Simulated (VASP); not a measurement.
Here is a VASP 6.6.1 calculation.

File POSCAR:

```
PbO
1.0
    3.1793716484      0.0000000000      0.0000000000
    0.0000000000      3.1793716484      0.0000000000
    0.0000000000      0.0000000000      3.1793716484
Pb O
1 1
Direct
    0.0000000000      0.0000000000      0.0000000000
    0.5000000000      0.5000000000      0.5000000000
```

Contents of INCAR.step1:

```
SYSTEM = PbO
ALGO = Normal
EDIFF = 1E-5
ENCUT = 520
GGA = PE
ISIF = 2
ISMEAR = 0
LASPH = .True.
LCHARG = .False.
LREAL = .False.
LWAVE = .True.
NBANDS = 17
NELM = 100
PREC = Accurate
SIGMA = 0.01
```

File INCAR.step2:

```
SYSTEM = PbO
AEXX = 0.1
ALGO = Normal
EDIFF = 1E-7
ENCUT = 520
GGA = PE
HFSCREEN = 0.5
ISIF = 2
ISMEAR = 0
ISTART = 1
LASPH = .True.
LCHARG = .False.
LHFCALC = .True.
LREAL = .False.
LWAVE = .False.
NBANDS = 17
NELM = 100
PREC = Accurate
PRECFOCK = Normal
SIGMA = 0.01
```

The input KPOINTS:

```
k-points
0
Gamma
  4 4 4
  0 0 0
```

Potentials or basis: VASP PAW PBE potentials, release 64 (Pb_d, O).

The run is started by

```sh
$ cat potpaw_PBE.64/Pb_d/POTCAR potpaw_PBE.64/O/POTCAR > POTCAR
$ cp INCAR.step1 INCAR
$ mpirun -np 1 vasp_std > vasp.out
$ cp INCAR.step2 INCAR
$ mpirun -np 1 vasp_std > vasp.out
```

Question: What does it give for the band gap on the k mesh?

Answer: 0.65 eV.

Question: Estimate the pressure.

Answer: 1.7 GPa.

Caveat: the k points lie up to 0.49 Å⁻¹ apart; the structure was generated, so it needn't be the stable form of PbO; the PAW data sets were made with another functional, which shifts forces and pressure a little; spin-orbit coupling is left out, which moves the levels of the heavy elements. A k mesh can miss the band edges.

The VASP run behind this (2 atoms in its input) took 2.3 min of wall time on one MPI rank of Intel Xeon 6975P-C (Granite Rapids). The host was shared, so the time is rough.
